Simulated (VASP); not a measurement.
Set up this calculation in VASP 6.6.1, as the native input.

```yaml
Task: single point
Functional: LDA
Potentials_or_basis: VASP PAW LDA potentials, release 64 (Ru_sv)
Cutoff: 560 eV
k_mesh: 18 × 18 × 10
Occupations: fermi-dirac, width 0.08 eV
Spin: no spin polarisation
Dipole_correction: no
Further_INCAR_settings: ALGO = Normal; EDIFF = 1e-06; NBANDS = 23
```

The structure of Ru lies in POSCAR:

```
Ru
1.0
    2.2436862278      0.0000000000      0.0000000000
   -1.1218431139      1.9430892714      0.0000000000
    0.0000000000      0.0000000000      3.6026698590
Ru
2
Direct
    0.3333333333      0.6666666667      0.2500000000
    0.6666666667      0.3333333333      0.7500000000
```

One way to write it, as run:

INCAR

```
PREC = Accurate ; ENCUT = 560
EDIFF = 1E-6 ; ISMEAR = -1
SIGMA = 0.08 ; LREAL = F
LASPH = T ; NELM = 120
ALGO = Normal ; ISIF = 2
LWAVE = F ; LCHARG = F
NBANDS = 23 ; GGA_COMPAT = F
```

KPOINTS

```
regular mesh
0
Gamma
  18 18 10
```

Potentials or basis: VASP PAW LDA potentials, release 64 (Ru_sv).

Command:

```console
$ cat potpaw_LDA.64/Ru_sv/POTCAR > POTCAR
$ mpirun -np 1 vasp_std > vasp.out
```

Results of the run:

| Quantity | Value |
| --- | --- |
| Pressure | 592.6 GPa |
| Band gap on the k mesh | zero (bands 16 and 17 overlap by 7.37 eV) |

Caveat: the cell stands under pressure.

Run time: 59 s on 1 thread of Intel(R) Xeon(R) Platinum 8375C CPU @ 2.90GHz (Ice Lake), with other jobs on the host, peak memory 0.17 GiB.
